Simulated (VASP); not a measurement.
Crystal: Si.

```xyz
1
Lattice="-1.3170 1.4647 1.8819 1.3170 -1.4647 1.8819 1.3170 1.4647 -1.8819" Properties=species:S:1:pos:R:3 pbc="T T T"
Si    0.0000    0.0000    0.0000
```

The cell was generated, and may not be a known phase.

```yaml
Program: VASP 6.6.1
Task: relaxation of cell and atoms
Functional: PBE
Potentials_or_basis: VASP PAW PBE potentials, release 64 (Si)
Cutoff: 600 eV
k_mesh: 28 × 28 × 28
Occupations: gaussian, width 0.1 eV
Spin: no spin polarisation
```

At the start: pressure 0.0 GPa; volume 14.52 Å³/atom.

Task: Where does the relaxation end?

Result: Over 47 steps the energy falls by 53.2 meV/atom and the volume is 14.51 Å³/atom (-0.1 %); space group Immm (No. 71, to 0.1 Å) before, I4/mmm (No. 139, to 0.1 Å).

The path:
| step | energy change (eV) | largest force (eV/Å) | pressure (GPa) | volume (Å³) |
| --- | --- | --- | --- | --- |
| 1 | 0.0000 | 0.0000 | 0.04 | 14.52 |
| 3 | -0.0058 | 0.0000 | -0.18 | 14.54 |
| 5 | -0.0179 | 0.0000 | 1.73 | 14.35 |
| 7 | -0.0227 | 0.0000 | 0.89 | 14.43 |
| 9 | -0.0231 | 0.0000 | 0.08 | 14.56 |
| 11 | -0.0233 | 0.0000 | -0.15 | 14.59 |
| 13 | -0.0240 | 0.0000 | -0.84 | 14.70 |
| 15 | -0.0247 | 0.0000 | -2.83 | 15.04 |
| 17 | -0.0252 | 0.0000 | -2.02 | 14.88 |
| 19 | -0.0253 | 0.0000 | -2.05 | 14.88 |
| 21 | -0.0253 | 0.0000 | -2.15 | 14.90 |
| 23 | -0.0254 | 0.0000 | -2.12 | 14.90 |
| 25 | -0.0258 | 0.0000 | -2.04 | 14.88 |
| 27 | -0.0277 | 0.0000 | -1.71 | 14.82 |
| 29 | -0.0343 | 0.0000 | -0.35 | 14.57 |
| 31 | -0.0333 | 0.0000 | 6.83 | 13.56 |
| 33 | -0.0431 | 0.0000 | 2.76 | 14.07 |
| 35 | -0.0485 | 0.0000 | 2.92 | 14.06 |
| 37 | -0.0518 | 0.0000 | 1.63 | 14.23 |
| 39 | -0.0530 | 0.0000 | -0.02 | 14.49 |
| 41 | -0.0531 | 0.0000 | 0.04 | 14.48 |
| 43 | -0.0532 | 0.0000 | 0.05 | 14.49 |
| 45 | -0.0532 | 0.0000 | 0.00 | 14.50 |
| 47 | -0.0532 | 0.0000 | -0.04 | 14.51 |

Final structure:
```xyz
1
Lattice="-1.3270 1.6529 1.6535 1.3270 -1.6529 1.6535 1.3270 1.6529 -1.6535" Properties=species:S:1:pos:R:3 pbc="T T T"
Si    0.0000    0.0000    0.0000
```

Run time: the PBE cell relaxation behind this took 35 min of wall time on one MPI rank of Intel Xeon Platinum 8559C (Emerald Rapids). Command: `mpirun -np 1 vasp_std > vasp.out`. The host was shared, so the time is rough.
